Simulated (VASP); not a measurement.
# Cu (I4/mmm) in VASP: notebook, part 2 of 2

VASP 6.6.1.

**4. Single point, r2SCAN (strain +0.015 along x and y, +0.000 along z)**

POSCAR

```
Cu
1.0
    0.0000000000      1.8346125000      1.8075000000
    1.8346125000      0.0000000000      1.8075000000
    1.8346125000      1.8346125000      0.0000000000
Cu
1
Direct
    0.0000000000      0.0000000000      0.0000000000
```

INCAR.step1

```
ALGO = Normal
EDIFF = 1E-4
ENCUT = 520
GGA = PE
ISMEAR = 0
LASPH = True
LCHARG = False
LREAL = False
LWAVE = True
NBANDS = 12
NELM = 80
PREC = Accurate
SIGMA = 0.15
```

INCAR.step2

```
ALGO = Normal
EDIFF = 1E-6
ENCUT = 520
ISIF = 2
ISMEAR = 0
ISTART = 1
LASPH = True
LCHARG = False
LMIXTAU = True
LREAL = False
LWAVE = False
METAGGA = R2SCAN
NBANDS = 12
NELM = 80
PREC = Accurate
SIGMA = 0.15
```

KPOINTS

```
k-points
0
Gamma
  22 22 22
```

Potentials or basis: VASP PAW PBE potentials, release 64 (Cu).

Command:

```bash
$ cat potpaw_PBE.64/Cu/POTCAR > POTCAR
$ cp INCAR.step1 INCAR
$ mpirun -np 1 vasp_std > vasp.out
$ cp INCAR.step2 INCAR
$ mpirun -np 1 vasp_std > vasp.out
```

OUTCAR:

```text
EDIFF = 1E-6
   ENCUT = 520
   ISIF = 2
   ISMEAR = 0
   ISTART = 1
   LASPH = True
   LREAL = False
   METAGGA = R2SCAN
   NELM = 80
   PREC = Accurate

 ion  position               nearest neighbor table
   1  0.000  0.000  0.000-

  LATTYP: Found a body centered tetragonal cell.
 ALAT       =     2.5945338792
 C/A-ratio  =     1.3933138546

  Lattice vectors:

 A1 = (   0.0000000000,  -1.8346125000,  -1.8075000000)
 A2 = (   0.0000000000,   1.8346125000,  -1.8075000000)
 A3 = (   1.8346125000,   0.0000000000,   1.8075000000)

Analysis of symmetry for initial positions (statically):
=====================================================================
 Subroutine PRICEL returns:
 Original cell was already a primitive cell.

 Routine SETGRP: Setting up the symmetry group for a
 body centered tetragonal supercell.

 Subroutine GETGRP returns: Found 16 space group operations
 (whereof 16 operations were pure point group operations)
 out of a pool of 16 trial point group operations.

The static configuration has the point symmetry D_4h.

Analysis of symmetry for dynamics (positions and initial velocities):
=====================================================================
 Subroutine PRICEL returns:
 Original cell was already a primitive cell.

 Routine SETGRP: Setting up the symmetry group for a
 body centered tetragonal supercell.

 Subroutine GETGRP returns: Found 16 space group operations
 (whereof 16 operations were pure point group operations)
 out of a pool of 16 trial point group operations.

The dynamic configuration has the point symmetry D_4h.

 Subroutine INISYM returns: Found 16 space group operations
 (whereof 16 operations are pure point group operations),
 and found     1 'primitive' translations

----------------------------------------------------------------------------------------

                                     Primitive cell

  volume of cell :      12.1674
[... 112 lines left out ...]
   METAGGA = R2SCAN    functional components
   LHFCALC =     F    Hartree Fock is set to
   AEXX    =    0.0000 exact exchange contribution
   IVDW    =     0    specifies the selected vdW correction
   LEPSILON=     F    determine dielectric tensor
   LRPA    =     F    only Hartree local field effects (RPA)
 non-spin polarized calculation
 Gauss-broadening in eV      SIGMA  =   0.15
  energy-cutoff  :      520.00
  volume of cell :       12.17
 maximum number of plane-waves:       342
   NGX =  9   NGY =  9   NGZ =  9

 number of electron      10.9999992 magnetization

 Free energy of the ion-electron system (eV)
  ---------------------------------------------------
  ext. energy  EPLUGINS =         0.00000000
  ---------------------------------------------------
  free energy    TOTEN  =       -10.81153147 eV

  energy without entropy =      -10.80890312  energy(sigma->0) =      -10.81021729

 E-fermi :   7.0293     XC(G=0): -13.5446

 val. band max:        7.0003656108   @ k =   0.5000   0.2273   0.0909
 cond. band min:       7.0537828751   @ k =  -0.2273   0.2727   0.1818
 fundamental gap:      0.0534172643
 Fermi energy:         7.0293072231

 k-point     1 :       0.0000    0.0000    0.0000
  band No.  band energies     occupation
      1      -2.3962      2.00000
      2       3.9728      2.00000
      3       3.9729      2.00000
      4       4.0414      2.00000
      5       4.7373      2.00000
      6       4.8049      2.00000
      7      30.1755      0.00000
      8      32.9505      0.00000
      9      32.9507      0.00000
     10      33.0071      0.00000
     11      35.3117      0.00000
     12      35.3451      0.00000
[... 331 lines left out ...]
 k-point    24 :      -0.4545    0.0455    0.0000
  band No.  band energies     occupation
      1       1.9965      2.00000
      2       3.9420      2.00000
      3       3.9653      2.00000
      4       5.0402      2.00000
      5       5.3195      2.00000
      6       6.2482      2.00000
      7      11.1611      0.00000
      8      28.0903      0.00000
      9      29.0771      0.00000
     10      29.2056      0.00000
     11      32.8831      0.00000
     12      34.0242      0.00000

 [... further k-points ...]

------------------------ aborting loop because EDIFF is reached ----------------------------------------

  FORCE on cell =-STRESS in cart. coord.  units (eV):
  Direction    XX          YY          ZZ          XY          YZ          ZX
  --------------------------------------------------------------------------------------
  -------------------------------------------------------------------------------------
  Total       -0.6290513     -0.6290513     -0.5713344      0.0000000     -0.0000000     -0.0000000
  in kB      -82.8322822    -82.8322822    -75.2322388      0.0000000     -0.0000000     -0.0000000
  external PRESSURE =     -80.2989344 kB  Pullay stress =       0.0000000 kB

 VOLUME and BASIS-vectors are now :
 -----------------------------------------------------------------------------
  energy-cutoff  :      520.00
  volume of cell :       12.17
      direct lattice vectors                 reciprocal lattice vectors
     0.000000000  1.834612500  1.807500000    -0.272537116  0.272537116  0.276625173
     1.834612500  0.000000000  1.807500000     0.272537116 -0.272537116  0.276625173
     1.834612500  1.834612500  0.000000000     0.272537116  0.272537116 -0.276625173

 POSITION                                       TOTAL-FORCE (eV/Angst)
 -----------------------------------------------------------------------------------
      0.00000      0.00000      0.00000         0.000000      0.000000      0.000000
 -----------------------------------------------------------------------------------
    total drift:                                0.000000      0.000000      0.000000

  FREE ENERGIE OF THE ION-ELECTRON SYSTEM (eV)
  ---------------------------------------------------
  free  energy   TOTEN  =       -10.8115314708 eV

  energy  without entropy=      -10.8089031185  energy(sigma->0) =      -10.81021729
```

OUTCAR.step1:

```text
EDIFF = 1E-4
   ENCUT = 520
   GGA = PE
   ISMEAR = 0
   LASPH = True
   LREAL = False
[... 575 lines left out ...]

 POSITION                                       TOTAL-FORCE (eV/Angst)
 -----------------------------------------------------------------------------------
      0.00000      0.00000      0.00000        -0.000000      0.000000      0.000000
 -----------------------------------------------------------------------------------
    total drift:                                0.000000      0.000000      0.000000

  FREE ENERGIE OF THE ION-ELECTRON SYSTEM (eV)
  ---------------------------------------------------
  free  energy   TOTEN  =        -3.7293338769 eV

  energy  without entropy=       -3.7265355400  energy(sigma->0) =       -3.72793471
```

OSZICAR.step1:

```text
N       E                     dE             d eps       ncg     rms          rms(c)
DAV:   1     0.426106127630E+02    0.42611E+02   -0.53885E+03 22172   0.152E+03
DAV:   2    -0.328847123285E+01   -0.45899E+02   -0.42412E+02 20564   0.203E+02
DAV:   3    -0.461017755326E+01   -0.13217E+01   -0.13137E+01 23488   0.398E+01
DAV:   4    -0.461857139387E+01   -0.83938E-02   -0.83928E-02 22640   0.281E+00
DAV:   5    -0.461865310379E+01   -0.81710E-04   -0.81709E-04 23792   0.281E-01    0.763E+00
DAV:   6    -0.413253445332E+01    0.48612E+00   -0.14878E+01 23848   0.724E+01    0.409E+00
DAV:   7    -0.374083195000E+01    0.39170E+00   -0.24092E+00 23808   0.292E+01    0.546E-01
DAV:   8    -0.373115544867E+01    0.96765E-02   -0.50903E-03 23656   0.118E+00    0.323E-01
DAV:   9    -0.372933548728E+01    0.18200E-02   -0.11536E-02 24712   0.186E+00    0.322E-02
DAV:  10    -0.372933387690E+01    0.16104E-05   -0.42365E-05 12484   0.120E-01
   1 F= -.37293339E+01 E0= -.37279347E+01  d E =-.279834E-02
```

Wall time 4.5 min (1 thread of Intel Xeon Platinum 8488C (Sapphire Rapids), shared host); peak memory 0.23 GiB.

What came out:

```
Free energy            : -10.8115 eV
Pressure               : -8.0 GPa
Band gap on the k mesh : zero (an odd number of electrons rules out a gap without spin polarisation)
```

Caveat: the cell differs from its parent crystal (strain +0.015 along x and y, +0.000 along z); the cell stands under tension; the PAW data sets were made with another functional, which shifts forces and pressure a little.

**5. Single point, r2SCAN (strain +0.030 along x and y, +0.000 along z)**

POSCAR

```
Cu
1.0
    0.0000000000      1.8617250000      1.8075000000
    1.8617250000      0.0000000000      1.8075000000
    1.8617250000      1.8617250000      0.0000000000
Cu
1
Direct
    0.0000000000      0.0000000000      0.0000000000
```

INCAR.step1

```
SYSTEM = Cu
PREC = Accurate
ENCUT = 520
ISMEAR = 0
SIGMA = 0.15
LREAL = .FALSE.
LASPH = .TRUE.
NELM = 80
NBANDS = 12
GGA = PE
ALGO = Normal
EDIFF = 1E-4
LWAVE = .TRUE.
LCHARG = .FALSE.
```

INCAR.step2

```
SYSTEM = Cu
PREC = Accurate
ENCUT = 520
EDIFF = 1E-6
ISMEAR = 0
SIGMA = 0.15
LREAL = .FALSE.
LASPH = .TRUE.
NELM = 80
ALGO = Normal
ISIF = 2
LWAVE = .FALSE.
LCHARG = .FALSE.
METAGGA = R2SCAN
LMIXTAU = .TRUE.
NBANDS = 12
ISTART = 1
```

KPOINTS

```
Automatic mesh
0
G
  22 22 22
  0 0 0
```

Command:

```bash
$ cat potpaw_PBE.64/Cu/POTCAR > POTCAR
$ cp INCAR.step1 INCAR
$ mpirun -np 1 vasp_std > vasp.out
$ cp INCAR.step2 INCAR
$ mpirun -np 1 vasp_std > vasp.out
```

Run time: 4.8 min. Hardware: 1 thread of Intel Xeon Platinum 8488C (Sapphire Rapids), shared host; peak memory 0.23 GiB.

Results (log left out):

* Free energy: -10.7893 eV
* Pressure: -11.2 GPa
* Band gap on the k mesh: zero (an odd number of electrons rules out a gap without spin polarisation)

Stress tensor (GPa, compression positive):
```
-11.65   0.00   0.00
  0.00 -11.65   0.00
  0.00   0.00 -10.35
```

Levels at points of the mesh, in eV from the Fermi level:
```
           k point  band 4  band 5  band 6  band 7  band 8  band 9
(0.00, 0.00, 0.00)   -2.86   -2.27   -2.15   22.91   25.44   25.44
(0.50, 0.00, 0.00)   -1.70   -1.64   -0.86    3.69   21.20   21.73
(0.50, 0.50, 0.00)   -1.52   -1.52    2.07    7.56   12.83   12.83
(0.50, 0.00, 0.50)   -1.57   -1.49    1.43    6.78   13.52   13.57
```

Caveat: the cell differs from its parent crystal (strain +0.030 along x and y, +0.000 along z); the cell stands under tension; the PAW data sets were made with another functional, which shifts forces and pressure a little.

**6. Summary**

| cell | gap on the mesh (eV) | pressure (GPa) |
| --- | --- | --- |
| a = 2.538, b = 2.538, c = 2.595 Å, angles 59.3, 59.3, 61.5°, 1 atom | none | -4.1 |
| a = 2.575, b = 2.575, c = 2.556 Å, angles 60.2, 60.2, 59.5°, 1 atom | none | -6.2 |
| a = 2.575, b = 2.575, c = 2.595 Å, angles 59.8, 59.8, 60.5°, 1 atom | none | -8.0 |
| a = 2.595, b = 2.595, c = 2.633 Å, angles 59.5, 59.5, 61.0°, 1 atom | none | -11.2 |

Alike in all rows: task single point; level r2SCAN; potentials or basis VASP PAW PBE potentials, release 64 (Cu); no spin polarisation; k mesh 22 × 22 × 22; cutoff (eV) 520; smearing gaussian 0.15 eV.

Caveats: the cell stands under tension; the PAW data sets were made with another functional, which shifts forces and pressure a little.

Total energies depend on the potentials used, so only differences within one code and one set of settings carry meaning.

The gap in the log of VASP goes by the Fermi energy; the results here count the filled bands.